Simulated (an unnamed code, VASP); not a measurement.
# Two plane-wave programs on CdF2

POSCAR

```
CdF2
1.0
    0.0000000000      2.6941776810      2.6941776810
    2.6941776810      0.0000000000      2.6941776810
    2.6941776810      2.6941776810      0.0000000000
Cd F
1 2
Direct
    0.0000000000      0.0000000000      0.0000000000
    0.2500000000      0.2500000000      0.2500000000
    0.7500000000      0.7500000000      0.7500000000
```

INCAR.step1

```
  PREC = Accurate
  ENCUT = 520
  EDIFF = 1E-5
  ISMEAR = 1
  SIGMA = 0.2
  LREAL = F
  LASPH = T
  NELM = 100
  ALGO = Normal
  ISIF = 2
  LWAVE = T
  LCHARG = F
  GGA = PE
  NBANDS = 20
```

The input INCAR.step2:

```
  PREC = Accurate
  ENCUT = 520
  EDIFF = 1E-6
  ISMEAR = 1
  SIGMA = 0.2
  LREAL = F
  LASPH = T
  NELM = 100
  ALGO = Normal
  ISIF = 2
  LWAVE = F
  LCHARG = F
  GGA = PE
  LHFCALC = T
  HFSCREEN = 0.2079
  PRECFOCK = Normal
  ISTART = 1
  NBANDS = 20
```

The input KPOINTS:

```
Automatic mesh
0
Gamma
  4 4 4
```

Input for the unnamed code:

```yaml
crystal:
  lattice:
    - [0.0, 2.694177681, 2.694177681]
    - [2.694177681, 0.0, 2.694177681]
    - [2.694177681, 2.694177681, 0.0]
  atoms:
    - { symbol: Cd, position: [0.0, 0.0, 0.0] }
    - { symbol: F, position: [0.25, 0.25, 0.25] }
    - { symbol: F, position: [0.75, 0.75, 0.75] }
kpoints:
  mp_grid: { grid: [4, 4, 4] }
hamiltonian:
  xc: hse06
scf:
  occupations: { method: methfessel_paxton, width: 0.2 }
  n_extra_bands: 4
output:
  forces: true
  stress: true
  eigenvalues: true
```

Alike in both runs: task single point; functional HSE06; k mesh 4 × 4 × 4; occupations methfessel-paxton of order 1, width 0.2 eV; no spin polarisation.

|  | VASP | unnamed code |
| --- | --- | --- |
| version | VASP 6.6.1 | unnamed code |
| potentials or method | VASP PAW PBE potentials, release 64 (Cd, F) | plane waves |
| plane-wave cutoff (eV) | 520 | 420 |
| valence electrons in the cell | 26 | 34 |

VASP gave:

```
gap on the k mesh at the Fermi level (eV) : 5.16
pressure (GPa)                            : 2.6
```

Task: Estimate the unnamed code's values.

Result: gap on the k mesh at the Fermi level (eV): 5.21; pressure (GPa): 1.7.

VASP's potentials hold 26 valence electrons a cell and the unnamed code's 34, so a difference there can come from the potentials and not from the codes. The unnamed code's warnings: stress exchange threshold loose, stress scf threshold loose.

The k mesh is coarse, so the values compare programs but aren't converged.

Cost of the runs:

|  | unnamed code | VASP |
| --- | --- | --- |
| wall time | 6.7 s | not given |
| run on | 4 threads | 1 core |
| processor | Arm Neoverse N1 | AMD EPYC 7R13 (Zen 3) |
| launch command | `dft run input.yaml --threads 4 --pin off --max-ram 3686MiB --backend cpu --events-out ev --progress --plain --runs-dir out` | `mpirun -np 1 vasp_std > vasp.out` |

Each run was timed once on a shared host, so it is rough. A run may also have computed things that aren't shown. The unnamed code was a development build. These times show the scale of the cost.
